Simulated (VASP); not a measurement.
# AlSi15C15 (a cell with a defect) in VASP: a series of runs

AlSi15C15 (a cell with a defect) is run at these levels: PBE; tasks: single point.

Program: VASP 6.6.1. These are calculated values, not measurements. Logs are shortened: lines on timing, memory, paths and dates and some standing lists are left out, and cuts for length are marked.

**1. The cell of the first run**

The cell holds a defect, 31 atoms: a = 6.188 Å, b = 6.188 Å, c = 10.129 Å, α = 90.00°, β = 90.00°, γ = 120.00°.

**2. Single point, PBE, collinear spin**

File INCAR:

```
ALGO = Normal
EDIFF = 1E-6
ENCUT = 520
GGA = PE
GGA_COMPAT = False
ISIF = 2
ISMEAR = -1
ISPIN = 2
LASPH = True
LCHARG = False
LORBIT = 11
LREAL = Auto
LWAVE = False
MAGMOM = 0 0.01 0 0 0 0 0 0 0.02 0 0 0 0.02 0 0 0.03 0 0.01 0.01 0 0 0.05 0.01 0.02 0.01 0.02 0 0.01 0 0.19 0
NBANDS = 86
NELM = 200
NUPDOWN = 1.0
PREC = Accurate
SIGMA = 0.01
```

File KPOINTS:

```
k-points
0
Gamma
  1 1 1
```

File POSCAR:

```
AlSi15C15
1.0
    6.1879230300      0.0000000600      0.0000000000
   -3.0939615600      5.3588985100      0.0000000000
    0.0000000000      0.0000000000     10.1287833600
Si Al C
15 1 15
Direct
    0.3318969991      0.1673052734      0.9354770127
   -0.0283317910     -0.0331219182      0.6956351765
    0.0064322171      0.0061604077      0.1841357381
    0.3376828048      0.6708949559      0.9398350880
    0.1509313527      0.8250867193      0.4370363984
    0.0019610168      0.4917794198      0.6920378046
    0.0115991857      0.5024383265      0.1884384266
    0.8359493470      0.1668327826      0.9376848791
    0.6813101336      0.3423376942      0.4335570072
    0.4983277850      0.0016609701      0.6868940477
    0.5033514635      0.0114474961      0.1853539496
    0.8352285229      0.6583998453      0.9450172503
    0.6523792175      0.8610900080      0.4233682218
    0.5008371980      0.4990226937      0.6984503221
    0.5018017052      0.5053344386      0.1856373992
    0.1796710622      0.3277302203      0.4362555544
    0.3185018252      0.1585532884      0.7415927198
    0.1743767704      0.3322423416      0.2379890965
   -0.0002749060     -0.0037890249     -0.0044095128
    0.3373250220      0.6712437216      0.7497759336
    0.1692809866      0.8373037820      0.2472643467
    0.0093305122      0.5034663363      0.5046439260
    0.0079239447      0.4986444499      0.0025441358
    0.8300892206      0.1593685621      0.7481969681
    0.6771285746      0.3470367942      0.2467034698
    0.4879078367      0.0180613554      0.4957667492
    0.5018442264      0.0067041706     -0.0032469842
    0.8265568796      0.6374162422      0.7644978399
    0.6701587524      0.8463097316      0.2405087475
    0.8647263134      0.8448407709      0.5297929484
    0.5015833530      0.5009361467     -0.0006928769
```

Potentials or basis: VASP PAW PBE potentials, release 64 (Si, Al, C).

On the command line:

```
cat potpaw_PBE.64/Si/POTCAR potpaw_PBE.64/Al/POTCAR potpaw_PBE.64/C/POTCAR > POTCAR
mpirun -np 1 vasp_gam > vasp.out
```

OUTCAR:

```text
EDIFF = 1E-6
   ENCUT = 520
   GGA = PE
   ISIF = 2
   ISMEAR = -1
   ISPIN = 2
   LASPH = True
   LORBIT = 11
   LREAL = Auto
   NELM = 200
   NUPDOWN = 1.0
   PREC = Accurate

 ion  position               nearest neighbor table
   1  0.332  0.167  0.935-  27 1.88  19 1.88  31 1.90  17 1.97  14 2.99   3 3.06   8 3.07  12 3.08
                            11 3.08  10 3.08   4 3.09   4 3.10   2 3.11  12 3.11  15 3.11   8 3.12
   2  0.972  0.967  0.696-  30 1.82  24 1.87  28 1.90  17 1.92  14 2.90  12 3.02   6 3.04  10 3.04
                             8 3.05   1 3.11   5 3.14
   3  0.006  0.006  0.184-  18 1.83  21 1.89  29 1.89  19 1.91   7 3.06  12 3.06  11 3.06   8 3.06
                             1 3.06  15 3.08  16 3.08  13 3.08   5 3.10  15 3.11  11 3.13   7 3.13
   4  0.338  0.671  0.940-  23 1.88  31 1.89  27 1.89  20 1.93  14 3.03  15 3.05   7 3.07  12 3.07
                             8 3.08  11 3.08   6 3.09   1 3.09   1 3.10   8 3.11  10 3.12  12 3.12
   5  0.151  0.825  0.437-  22 1.86  26 1.91  21 1.92  30 2.06   9 2.95  13 3.00  16 3.03   7 3.06
                             3 3.10   2 3.14  10 3.14   6 3.14  16 3.17
   6  0.002  0.492  0.692-  24 1.87  28 1.87  20 1.89  22 1.90   8 3.04   2 3.04  14 3.07  10 3.08
                             4 3.09  10 3.11  12 3.12  14 3.12   9 3.13   5 3.14  16 3.17
   7  0.012  0.502  0.188-  18 1.85  23 1.88  25 1.89  21 1.89  15 3.02  12 3.04   9 3.05   3 3.06
                             5 3.06   4 3.07  11 3.09  11 3.10  16 3.11   8 3.11   3 3.13
   8  0.836  0.167  0.938-  19 1.89  27 1.89  23 1.90  24 1.92   6 3.04  12 3.04   2 3.05   3 3.06
                             1 3.07   4 3.08  11 3.08   4 3.11   7 3.11  10 3.12   1 3.12  12 3.14
   9  0.681  0.342  0.434-  26 1.86  25 1.89  22 1.90  13 2.89   5 2.95   7 3.05  16 3.06  11 3.08
                            15 3.11  16 3.13   6 3.13
  10  0.498  0.002  0.687-  20 1.88  24 1.88  17 1.89  26 1.94   2 3.04  14 3.07   6 3.08   1 3.08
                            13 3.10   6 3.11   4 3.12   8 3.12  14 3.12   5 3.14
  11  0.503  0.011  0.185-  29 1.86  21 1.90  25 1.90  27 1.91  13 2.90   3 3.06  15 3.06   9 3.08
                             8 3.08   1 3.08   4 3.08   7 3.09   7 3.10  15 3.13   3 3.13
  12  0.835  0.658  0.945-  28 1.83  31 1.87  23 1.87  19 1.88   2 3.02  15 3.02   7 3.04   8 3.04
                             3 3.06   4 3.07  14 3.07   1 3.08   1 3.11   4 3.12   6 3.12   8 3.14
  13  0.652  0.861  0.423-  30 1.74  29 1.86  26 1.87   9 2.89  11 2.90   5 3.00  15 3.08   3 3.08
                            16 3.10  10 3.10  16 3.13
  14  0.501  0.499  0.698-  20 1.87  28 1.88  17 1.88   2 2.90   1 2.99   4 3.03   6 3.07  10 3.07
                            12 3.07  10 3.12   6 3.12  16 3.17
  15  0.502  0.505  0.186-  18 1.83  31 1.89  25 1.89  29 1.91  12 3.02   7 3.02   4 3.05  11 3.06
                            16 3.07  13 3.08   3 3.08   9 3.11   3 3.11   1 3.11  11 3.13
  16  0.180  0.328  0.436-  22 1.98  18 2.01   5 3.03   9 3.06  15 3.07   3 3.08  13 3.10   7 3.11
                             9 3.13  13 3.13  14 3.17   5 3.17   6 3.17
  17  0.319  0.159  0.742-  14 1.88  10 1.89   2 1.92   1 1.97
  18  0.174  0.332  0.238-   3 1.83  15 1.83   7 1.85  16 2.01
  19  1.000  0.996  0.996-  12 1.88   1 1.88   8 1.89   3 1.91
  20  0.337  0.671  0.750-  14 1.87  10 1.88   6 1.89   4 1.93
  21  0.169  0.837  0.247-   3 1.89   7 1.89  11 1.90   5 1.92
  22  0.009  0.503  0.505-   5 1.86   6 1.90   9 1.90  16 1.98
  23  0.008  0.499  0.003-  12 1.87   4 1.88   7 1.88   8 1.90
  24  0.830  0.159  0.748-   6 1.87   2 1.87  10 1.88   8 1.92
  25  0.677  0.347  0.247-   7 1.89  15 1.89   9 1.89  11 1.90
  26  0.488  0.018  0.496-   9 1.86  13 1.87   5 1.91  10 1.94
  27  0.502  0.007  0.997-   1 1.88   8 1.89   4 1.89  11 1.91
  28  0.827  0.637  0.764-  12 1.83   6 1.87  14 1.88   2 1.90
  29  0.670  0.846  0.241-  13 1.86  11 1.86   3 1.89  15 1.91
  30  0.865  0.845  0.530-  13 1.74   2 1.82   5 2.06
  31  0.502  0.501  0.999-  12 1.87  15 1.89   4 1.89   1 1.90

  LATTYP: Found a hexagonal cell.
 ALAT       =     6.1879230300
 C/A-ratio  =     1.6368631786

  Lattice vectors:

 A1 = (   6.1879230300,   0.0000000600,   0.0000000000)
 A2 = (  -3.0939615600,   5.3588985100,   0.0000000000)
 A3 = (   0.0000000000,   0.0000000000,  10.1287833600)

Analysis of symmetry for initial positions (statically):
=====================================================================
 Subroutine PRICEL returns:
 Original cell was already a primitive cell.

 Routine SETGRP: Setting up the symmetry group for a
 hexagonal supercell.

 Subroutine GETGRP returns: Found  1 space group operations
 (whereof  1 operations were pure point group operations)
 out of a pool of 24 trial point group operations.

The static configuration has the point symmetry C_1 .

Analysis of symmetry for dynamics (positions and initial velocities):
=====================================================================
 Subroutine PRICEL returns:
 Original cell was already a primitive cell.

 Routine SETGRP: Setting up the symmetry group for a
 hexagonal supercell.

[... 152 lines left out ...]
   EDIFF  = 0.1E-05   stopping-criterion for ELM
   LREAL  =      T    real-space projection
   EDIFFG = 0.1E-04   stopping-criterion for IOM
   NSW    =      0    number of steps for IOM
   IBRION =     -1    ionic relax: 0-MD 1-quasi-New 2-CG
   NFREE  =      0    steps in history (QN), initial steepest desc. (CG)
   ISIF   =      2    stress and relaxation
   ISYM   =      2    0-nonsym 1-usesym 2-fastsym
   POTIM  = 0.5000    time-step for ionic-motion
   TEBEG  =    0.0;   TEEND  =   0.0 temperature during run
   PSTRESS=    0.0 pullay stress
   NELECT =     123.0000    total number of electrons
   NUPDOWN=       1.0000    fix difference up-down
   EMIN   =  10.00;   EMAX   =-10.00  energy-range for DOS
   EFERMI =   0.00;   METHOD = LEGACY
   ISMEAR =    -1;   SIGMA  =   0.01  broadening in eV -4-tet -1-fermi 0-gaus
   EFERMI_NEDOS =   21; number of points for ismear=-14 and -15
   IALGO  =     38    algorithm
   IMIX   =      4    mixing-type and parameters
     AMIX     =   0.40;   BMIX     =  1.00
     AMIX_MAG =   1.60;   BMIX_MAG =  1.00
  volume/ion in A,a.u.               =      10.83        73.12
  Fermi-wavevector in a.u.,A,eV,Ry     =   1.171253  2.213347 18.664922  1.371833
  Thomas-Fermi vector in A             =   2.307699
   LORBIT       =     11    0 simple, 1 ext, 2 COOP (PROOUT), +10 PAW based schemes
   GGA     = PE    functional components
   LHFCALC =     F    Hartree Fock is set to
   AEXX    =    0.0000 exact exchange contribution
   IVDW    =     0    specifies the selected vdW correction
   LEPSILON=     F    determine dielectric tensor
   LRPA    =     F    only Hartree local field effects (RPA)
 spin polarized calculation
  energy-cutoff  :      520.00
  volume of cell :      335.88
 maximum number of plane-waves:      4519
 NGX is ok and might be reduce to    48
   NGX = 23   NGY = 23   NGZ = 37

 number of electron     123.0000000 magnetization       0.9999951

 Free energy of the ion-electron system (eV)
  ---------------------------------------------------
  ext. energy  EPLUGINS =         0.00000000
  ---------------------------------------------------
  free energy    TOTEN  =      -208.29148821 eV

  energy without entropy =     -208.29148821  energy(sigma->0) =     -208.29148821

 E-fermi :   8.6406     XC(G=0): -11.1252

 val. band max:        9.4424283913   @ k =   0.0000   0.0000   0.0000
 cond. band min:       9.8856611882   @ k =   0.0000   0.0000   0.0000
 fundamental gap:      0.4432327968
 Fermi energy:         9.6928480586

 spin component 1

 k-point     1 :       0.0000    0.0000    0.0000
  band No.  band energies     occupation
      1      -7.4204      1.00000
      2      -6.3277      1.00000
      3      -6.0189      1.00000
      4      -4.1610      1.00000
      5      -4.0871      1.00000
      6      -3.9764      1.00000
[... 65 lines left out ...]
     72      11.9369      0.00000
     73      12.3174      0.00000
 Fermi energy:         8.6406036492

 spin component 2

 k-point     1 :       0.0000    0.0000    0.0000
  band No.  band energies     occupation
      1      -7.3920      1.00000
      2      -6.2947      1.00000
      3      -5.9813      1.00000
      4      -4.1387      1.00000
      5      -4.0544      1.00000
      6      -3.9443      1.00000
[... 65 lines left out ...]
     72      11.9960      0.00000
     73      12.3874      0.00000
 [bands above 73 left out]

------------------------ aborting loop because EDIFF is reached ----------------------------------------

  FORCE on cell =-STRESS in cart. coord.  units (eV):
  Direction    XX          YY          ZZ          XY          YZ          ZX
  --------------------------------------------------------------------------------------
  -------------------------------------------------------------------------------------
  Total       12.3670377     16.6318229      1.8354608     -5.8770376     -4.0881266      1.8800465
  in kB       58.9927371     79.3364409      8.7554399    -28.0344041    -19.5010144      8.9681207
  external PRESSURE =      49.0282060 kB  Pullay stress =       0.0000000 kB

 VOLUME and BASIS-vectors are now :
 -----------------------------------------------------------------------------
  energy-cutoff  :      520.00
  volume of cell :      335.88
      direct lattice vectors                 reciprocal lattice vectors
     6.187923030  0.000000060  0.000000000     0.161605112  0.093302757  0.000000000
    -3.093961560  5.358898510  0.000000000    -0.000000002  0.186605511  0.000000000
     0.000000000  0.000000000 10.128783360     0.000000000  0.000000000  0.098728541

 POSITION                                       TOTAL-FORCE (eV/Angst)
 -----------------------------------------------------------------------------------
      1.53612      0.89657      9.47524         0.011597     -0.031633      0.084455
      3.02112      5.18140      7.04594         0.037855      0.259103      0.208609
      0.02074      0.03301      1.86507        -0.041769     -0.011322      0.043236
      0.01383      3.59526      9.51939         0.016585     -0.015571      0.009941
     -1.61883      4.42156      4.42665        -0.783519     -0.245250      0.382306
     -1.50941      2.63540      7.00950        -0.052708     -0.044961     -0.078736
[... 23 lines left out ...]
      2.73695      4.52742      5.36616         1.833970      2.171741     -1.046984
      1.55388      2.68447     10.12177         0.009120     -0.032544      0.025604
 -----------------------------------------------------------------------------------
    total drift:                               -0.026586     -0.007229      0.013870

  FREE ENERGIE OF THE ION-ELECTRON SYSTEM (eV)
  ---------------------------------------------------
  free  energy   TOTEN  =      -208.2914882082 eV

  energy  without entropy=     -208.2914882082  energy(sigma->0) =     -208.29148821

 total charge

# of ion       s       p       d       tot
------------------------------------------
    1        0.671   0.975   0.000   1.645
    2        0.667   0.984   0.000   1.651
    3        0.667   0.985   0.000   1.652
    4        0.669   0.980   0.000   1.648
    5        0.686   0.911   0.000   1.597
    6        0.668   0.980   0.000   1.648
[... 23 lines left out ...]
   30        0.892   1.601   0.000   2.493
   31        0.782   1.801   0.000   2.583
--------------------------------------------------
tot         22.602  41.374   0.000  63.976

 magnetization (x)

# of ion       s       p       d       tot
------------------------------------------
    1       -0.000   0.001   0.000   0.001
    2        0.006   0.001   0.000   0.007
    3        0.003  -0.001   0.000   0.002
    4       -0.000   0.002   0.000   0.002
    5        0.006   0.006   0.000   0.012
    6        0.001   0.002   0.000   0.003
[... 23 lines left out ...]
   30        0.004   0.073   0.000   0.078
   31        0.000   0.003   0.000   0.003
--------------------------------------------------
tot          0.082   0.311   0.000   0.394
```

Wall time 4.2 min (1 thread of Intel Xeon (Emerald Rapids), shared host); peak memory 0.55 GiB.

Results:

```
Free energy                                           : -208.2915 eV
Pressure                                              : 4.9 GPa
Largest force                                         : 3.029 eV/Å
Net moment                                            : 1.00 μB per cell
Site moments                                          : Si +0.00, +0.01, +0.02, +0.04, +0.11 (each value once); Al +0.01; C +0.01, -0.01, +0.02, +0.03, -0.00, +0.00, +0.08 (each value once) μB
Valence electrons inside the program's atomic spheres : Si 1.65, 1.60, 1.66, 1.62, 1.63, 1.69, 1.71 (each value once); Al 0.80; C 2.54, 2.60, 2.58, 2.57, 2.56, 2.53, 2.59, 2.61, 2.49 (each value once)
```

Forces on the atoms (eV/Å):
```
Si   0.012 -0.032  0.084
Si   0.038  0.259  0.209
Si  -0.042 -0.011  0.043
Si   0.017 -0.016  0.010
Si  -0.784 -0.245  0.382
Si  -0.053 -0.045 -0.079
Si  -0.051  0.027  0.039
Si  -0.035 -0.013  0.061
Si   0.065 -0.543 -0.044
Si  -0.023  0.000  0.058
Si  -0.090 -0.057  0.069
Si  -0.066 -0.010 -0.108
Si  -0.290 -0.464 -0.071
Si  -0.082 -0.280  0.011
Si  -0.006 -0.014  0.011
Al   0.209  0.228  0.117
C    0.018 -0.058  0.260
C   -0.020  0.011  0.009
C   -0.032 -0.033 -0.029
C    0.045 -0.015 -0.067
C   -0.169 -0.006  0.174
C    0.023 -0.413  0.030
C   -0.053  0.029 -0.077
C   -0.065  0.049  0.149
C   -0.007 -0.070 -0.031
C   -0.162 -0.434  0.059
C   -0.018 -0.061  0.063
C   -0.168  0.059 -0.276
C   -0.057  0.018 -0.036
C    1.834  2.172 -1.047
C    0.009 -0.033  0.026
```

Caveat: the k points lie up to 1.17 Å⁻¹ apart, too coarse for converged energies, forces and pressures; the total moment is fixed, so each spin has its own Fermi level and the state may be an excited one.

(Part 1 of 2 ends here.)
